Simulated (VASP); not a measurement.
# GaP (F-43m) in VASP: further runs, part 3 of 3

VASP 6.6.1.

## (4) Single point, LDA

This run uses another cell than the first one, of 19.59 Å³/atom.

Input file INCAR:

```
PREC = Accurate
ENCUT = 500
EDIFF = 1E-6
ISMEAR = 0
SIGMA = 0.01
LREAL = False
LASPH = True
NELM = 120
ALGO = Normal
ISIF = 2
LWAVE = False
LCHARG = False
GGA = CA
NBANDS = 16
GGA_COMPAT = False
```

Input file KPOINTS:

```
Automatic mesh
0
Gamma
  6 6 6
```

Input file POSCAR:

```
GaP
1.0
    0.0000000000      2.6959468866      2.6959468866
    2.6959468866      0.0000000000      2.6959468866
    2.6959468866      2.6959468866      0.0000000000
Ga P
1 1
Direct
    0.0000000000      0.0000000000      0.0000000000
    0.2500000000      0.2500000000      0.2500000000
```

Potentials or basis: VASP PAW LDA potentials, release 64 (Ga_d, P).

Launch:

```console
cat potpaw_LDA.64/Ga_d/POTCAR potpaw_LDA.64/P/POTCAR > POTCAR
mpirun -np 1 vasp_std > vasp.out
```

OUTCAR:

```text
PREC = Accurate
   ENCUT = 500
   EDIFF = 1E-6
   ISMEAR = 0
   LREAL = False
   LASPH = True
   NELM = 120
   ISIF = 2
   GGA = CA

 ion  position               nearest neighbor table
   1  0.000  0.000  0.000-   2 2.33   2 2.33   2 2.33   2 2.33
   2  0.250  0.250  0.250-   1 2.33   1 2.33   1 2.33   1 2.33

  LATTYP: Found a face centered cubic cell.
 ALAT       =     5.3918937732

  Lattice vectors:

 A1 = (   0.0000000000,   2.6959468866,   2.6959468866)
 A2 = (   2.6959468866,   0.0000000000,   2.6959468866)
 A3 = (   2.6959468866,   2.6959468866,   0.0000000000)

Analysis of symmetry for initial positions (statically):
=====================================================================
 Subroutine PRICEL returns:
 Original cell was already a primitive cell.

 Routine SETGRP: Setting up the symmetry group for a
 face centered cubic supercell.

 Subroutine GETGRP returns: Found 24 space group operations
 (whereof 24 operations were pure point group operations)
 out of a pool of 48 trial point group operations.

The static configuration has the point symmetry T_d .

Analysis of symmetry for dynamics (positions and initial velocities):
=====================================================================
 Subroutine PRICEL returns:
 Original cell was already a primitive cell.

 Routine SETGRP: Setting up the symmetry group for a
 face centered cubic supercell.

 Subroutine GETGRP returns: Found 24 space group operations
 (whereof 24 operations were pure point group operations)
 out of a pool of 48 trial point group operations.

The dynamic configuration has the point symmetry T_d .

 Subroutine INISYM returns: Found 24 space group operations
 (whereof 24 operations are pure point group operations),
 and found     1 'primitive' translations

----------------------------------------------------------------------------------------

                                     Primitive cell
[... 99 lines left out ...]
   IALGO  =     38    algorithm
   IMIX   =      4    mixing-type and parameters
     AMIX     =   0.40;   BMIX     =  1.00
     AMIX_MAG =   1.60;   BMIX_MAG =  1.00
  volume/ion in A,a.u.               =      19.59       132.23
  Fermi-wavevector in a.u.,A,eV,Ry     =   1.263119  2.386949 21.707689  1.595470
  Thomas-Fermi vector in A             =   2.396492
   LORBIT       =      0    0 simple, 1 ext, 2 COOP (PROOUT), +10 PAW based schemes
   GGA     = CA    functional components
   LHFCALC =     F    Hartree Fock is set to
   AEXX    =    0.0000 exact exchange contribution
   IVDW    =     0    specifies the selected vdW correction
   LEPSILON=     F    determine dielectric tensor
   LRPA    =     F    only Hartree local field effects (RPA)
 non-spin polarized calculation
 Gauss-broadening in eV      SIGMA  =   0.01
  energy-cutoff  :      500.00
  volume of cell :       39.19
 maximum number of plane-waves:      1018
   NGX = 13   NGY = 13   NGZ = 13

 number of electron      17.9999998 magnetization

 Free energy of the ion-electron system (eV)
  ---------------------------------------------------
  ext. energy  EPLUGINS =         0.00000000
  ---------------------------------------------------
  free energy    TOTEN  =       -10.43510714 eV

  energy without entropy =      -10.43510714  energy(sigma->0) =      -10.43510714

 E-fermi :   4.9708     XC(G=0): -10.3076

 val. band max:        4.8520703849   @ k =   0.0000   0.0000   0.0000
 cond. band min:       6.2765871397   @ k =   0.5000   0.5000   0.0000
 fundamental gap:      1.4245167548
 Fermi energy:         4.9708008927

 k-point     1 :       0.0000    0.0000    0.0000
  band No.  band energies     occupation
      1      -9.9208      2.00000
      2      -9.9208      2.00000
      3      -9.9208      2.00000
      4      -9.8128      2.00000
      5      -9.8128      2.00000
      6      -7.9077      2.00000
[... 281 lines left out ...]
      3      -9.8554      2.00000
      4      -9.8359      2.00000
      5      -9.7983      2.00000
      6      -4.6698      2.00000
[... 8 lines left out ...]
     15      16.8573      0.00000
     16      18.6123      0.00000

------------------------ aborting loop because EDIFF is reached ----------------------------------------

  FORCE on cell =-STRESS in cart. coord.  units (eV):
  Direction    XX          YY          ZZ          XY          YZ          ZX
  --------------------------------------------------------------------------------------
  -------------------------------------------------------------------------------------
  Total        0.0185676      0.0185676      0.0185676      0.0000000      0.0000000      0.0000000
  in kB        0.7591062      0.7591062      0.7591062      0.0000000      0.0000000      0.0000000
  external PRESSURE =       0.7591062 kB  Pullay stress =       0.0000000 kB

 VOLUME and BASIS-vectors are now :
 -----------------------------------------------------------------------------
  energy-cutoff  :      500.00
  volume of cell :       39.19
      direct lattice vectors                 reciprocal lattice vectors
     0.000000000  2.695946887  2.695946887    -0.185463594  0.185463594  0.185463594
     2.695946887  0.000000000  2.695946887     0.185463594 -0.185463594  0.185463594
     2.695946887  2.695946887  0.000000000     0.185463594  0.185463594 -0.185463594

 POSITION                                       TOTAL-FORCE (eV/Angst)
 -----------------------------------------------------------------------------------
      0.00000      0.00000      0.00000         0.000000      0.000000     -0.000000
      1.34797      1.34797      1.34797        -0.000000     -0.000000      0.000000
 -----------------------------------------------------------------------------------
    total drift:                                0.000000      0.000000      0.000000

  FREE ENERGIE OF THE ION-ELECTRON SYSTEM (eV)
  ---------------------------------------------------
  free  energy   TOTEN  =       -10.4351071392 eV

  energy  without entropy=      -10.4351071392  energy(sigma->0) =      -10.43510714
```

OSZICAR:

```text
N       E                     dE             d eps       ncg     rms          rms(c)
DAV:   1     0.778673792229E+02    0.77867E+02   -0.88337E+03   528   0.164E+03
DAV:   2    -0.461620987946E+01   -0.82484E+02   -0.78401E+02   616   0.307E+02
DAV:   3    -0.106793890024E+02   -0.60632E+01   -0.60399E+01   632   0.647E+01
DAV:   4    -0.107724458869E+02   -0.93057E-01   -0.93024E-01   656   0.878E+00
DAV:   5    -0.107742042347E+02   -0.17583E-02   -0.17582E-02   648   0.109E+00    0.450E+00
DAV:   6    -0.104914715155E+02    0.28273E+00   -0.36985E-01   784   0.107E+01    0.290E+00
DAV:   7    -0.104398925291E+02    0.51579E-01   -0.89951E-02   656   0.212E+00    0.107E+00
DAV:   8    -0.104351436729E+02    0.47489E-02   -0.12005E-02   632   0.120E+00    0.212E-01
DAV:   9    -0.104351027093E+02    0.40964E-04   -0.10168E-03   760   0.406E-01    0.622E-02
DAV:  10    -0.104351010048E+02    0.17045E-05   -0.55082E-05   784   0.905E-02    0.261E-02
DAV:  11    -0.104351073894E+02   -0.63846E-05   -0.98198E-06   640   0.454E-02    0.850E-03
DAV:  12    -0.104351071392E+02    0.25025E-06   -0.49334E-07   440   0.824E-03
   1 F= -.10435107E+02 E0= -.10435107E+02  d E =-.469508E-65
```

Run time: 8.2 s. Hardware: 1 thread of Intel Xeon 8481C, shared host; peak memory 0.14 GiB.

What came out:

```
Free energy            : -10.4351 eV
Pressure               : 0.1 GPa
Band gap on the k mesh : 1.42 eV (least direct gap 1.90 eV)
```

Levels at points of the mesh, in eV from the valence-band top:
```csv
k point,band 7,band 8,band 9,band 10,band 11,band 12
"(0.00, 0.00, 0.00)",0.00,0.00,0.00,1.90,3.78,3.78
"(0.50, 0.00, 0.00)",-6.90,-1.18,-1.18,1.61,4.62,4.62
"(0.50, 0.50, 0.00)",-7.00,-2.83,-2.83,1.42,1.65,10.70
```

## (5) Summary

| task | level | potentials or basis | cell | cutoff (eV) | gap on the mesh (eV) | pressure (GPa) |
| --- | --- | --- | --- | --- | --- | --- |
| relaxation of cell and atoms | r2SCAN+D4 | VASP PAW PBE potentials, release 64 (Ga_d, P) | relaxed from a = 3.854 Å, angles 60.0°, 2 atoms | 550 | 1.88 | 0.0 |
| single point | r2SCAN | VASP PAW PBE potentials, release 64 (Ga_d, P) | a = 3.855 Å, angles 60.0°, 2 atoms | 550 | 1.91 | 0.0 |
| single point | LDA | VASP PAW LDA potentials, release 64 (Ga_d, P) | a = 3.813 Å, angles 60.0°, 2 atoms | 500 | 1.42 | 0.1 |

Alike in all rows: no spin polarisation; k mesh 6 × 6 × 6; smearing gaussian 0.01 eV.

Caveats: the PAW data sets were made with another functional, which shifts forces and pressure a little (at least some runs).

Total energies depend on the potentials used, so only differences within one code and one set of settings carry meaning.

## (6) Comparison with measurements

Step 3. Measured gap of GaP: 2.34 eV (indirect; 10 K; quoted in “Stacking defects in GaP nanowires: Electronic structure and optical properties”, 2018, arxiv:1810.01194). This calculation gives 1.91 eV (-0.43 eV). Spin-orbit coupling on Ga is left out. The value is that of r2SCAN on a finite k mesh, which can miss the band edges, without temperature or zero-point motion.

Step 4. Measured gap of GaP: 2.34 eV (indirect; 10 K; quoted in “Stacking defects in GaP nanowires: Electronic structure and optical properties”, 2018, arxiv:1810.01194). This calculation gives 1.42 eV (-0.92 eV). Spin-orbit coupling on Ga is left out. The value is that of LDA on a finite k mesh, which can miss the band edges, without temperature or zero-point motion. Semilocal functionals fall short of measured gaps as a rule.
